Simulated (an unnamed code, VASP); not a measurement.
## Two plane-wave programs on K2Hf3

```
K Hf
1.0
     3.95205    0.00000    0.00000
     0.00000    3.95205    0.00000
     0.00000    0.00000    9.23572
K Hf
2 3
Direct
  0.00000 0.00000 0.00000
  0.00000 0.00000 0.50000
  0.50000 0.50000 0.00000
  0.00000 0.50000 0.71797
  0.50000 0.00000 0.28203
```

Alike in both runs: task single point; functional PBE; k mesh 4 × 4 × 2; occupations gaussian, width 0.1 eV; no spin polarisation.

|  | VASP | unnamed code |
| --- | --- | --- |
| version | VASP 6.6.1 | unnamed code |
| potentials or method | VASP PAW PBE potentials, release 64 (K_sv, Hf_pv) | scalar-relativistic, plane waves, PAW |
| plane-wave cutoff (eV) | 520 | 420 |
| valence electrons in the cell | 48 | 96 |

The unnamed code gave:

```
gap on the k mesh at the Fermi level (eV)                     : none
pressure (GPa)                                                : 3.7
traceless stress, the component that is largest in VASP (GPa) : -0.73
rms of the force components (eV/Å)                            : 0.871
```

Question: Which values does VASP return?

Answer: gap on the k mesh at the Fermi level (eV): none; pressure (GPa): 3.6; traceless stress, the component that is largest in VASP (GPa): -0.75; rms of the force components (eV/Å): 0.875.

Atom by atom the forces differ by 0.004 eV/Å (rms over components). A gap of «none» marks a metal or a gap that the smearing closes. VASP's potentials hold 48 valence electrons a cell and the unnamed code's 96, so a difference there can come from the potentials and not from the codes.

The k mesh is coarse, so the values compare programs but aren't converged. Neither program's run includes spin-orbit coupling.

How long it took:

|  | VASP | unnamed code |
| --- | --- | --- |
| wall time | not given | 17 s |
| run on | 1 core | 1 thread |
| processor | Intel Xeon 8259CL | Intel Xeon at 2.5 GHz (Skylake/Cascade Lake) |
| launch command | `mpirun -np 1 vasp_std > vasp.out` | `dft run input.yaml --threads 1 --pin off --max-ram 2560MiB --backend cpu --events-out ev --progress --plain --runs-dir out` |

Each run was timed once on a shared host, so it is rough. A run may also have computed things that aren't shown. The unnamed code was a development build.
